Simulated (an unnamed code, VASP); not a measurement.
TaC in VASP and in the unnamed code

The input POSCAR:

```
TaC
1.0
    0.0000000000      2.2230000000      2.2230000000
    2.2230000000      0.0000000000      2.2230000000
    2.2230000000      2.2230000000      0.0000000000
Ta C
1 1
Direct
    0.0000000000      0.0000000000      0.0000000000
    0.5000000000      0.5000000000      0.5000000000
```

Contents of INCAR.step1:

```
  PREC = Accurate
  ENCUT = 770
  ISMEAR = -1
  SIGMA = 0.15
  LREAL = False
  LASPH = True
  NELM = 120
  NBANDS = 16
  GGA = PE
  ALGO = Normal
  EDIFF = 1E-5
  LWAVE = True
  LCHARG = False
  GGA_COMPAT = False
```

The input INCAR.step2:

```
  PREC = Accurate
  ENCUT = 770
  EDIFF = 1E-6
  ISMEAR = -1
  SIGMA = 0.15
  LREAL = False
  LASPH = True
  NELM = 120
  ALGO = Normal
  ISIF = 2
  LWAVE = False
  LCHARG = True
  METAGGA = R2SCAN
  LMIXTAU = True
  LELF = True
  LVHAR = True
  NBANDS = 16
  ISTART = 1
  GGA_COMPAT = False
```

File KPOINTS:

```
regular mesh
0
Gamma
  4 4 4
```

Input for the unnamed code:

```yaml
crystal:
  lattice:
    - [0.0, 2.223, 2.223]
    - [2.223, 0.0, 2.223]
    - [2.223, 2.223, 0.0]
  atoms:
    - { symbol: Ta, position: [0.0, 0.0, 0.0] }
    - { symbol: C, position: [0.5, 0.5, 0.5] }
basis:
  ecutwfc: 500.0
kpoints:
  mp_grid:
    grid: [4, 4, 4]
hamiltonian:
  xc: r2scan
  pseudopotentials:
    kind: paw
scf:
  occupations:
    method: fermi_dirac
    width: 0.15
output:
  forces: true
  stress: true
```

Alike in both runs: task single point; functional r2SCAN; k mesh 4 × 4 × 4; occupations fermi-dirac, width 0.15 eV; no spin polarisation.

```csv
,VASP,unnamed code
version,VASP 6.6.1,unnamed code
potentials or method,"VASP PAW PBE potentials, release 64 (Ta_sv_GW, C), cutoff 770 eV","plane waves, PAW"
valence electrons in the cell,17,17
```

The unnamed code gave:

| Item | Value |
| --- | --- |
| pressure (GPa) | 5.0 |

Q: Which values does VASP return?

A: Pressure (GPa): 4.8.

VASP's potentials were made for PBE, not for r2SCAN.

The k mesh is coarse, so the values compare programs but aren't converged. Neither program's run includes spin-orbit coupling.
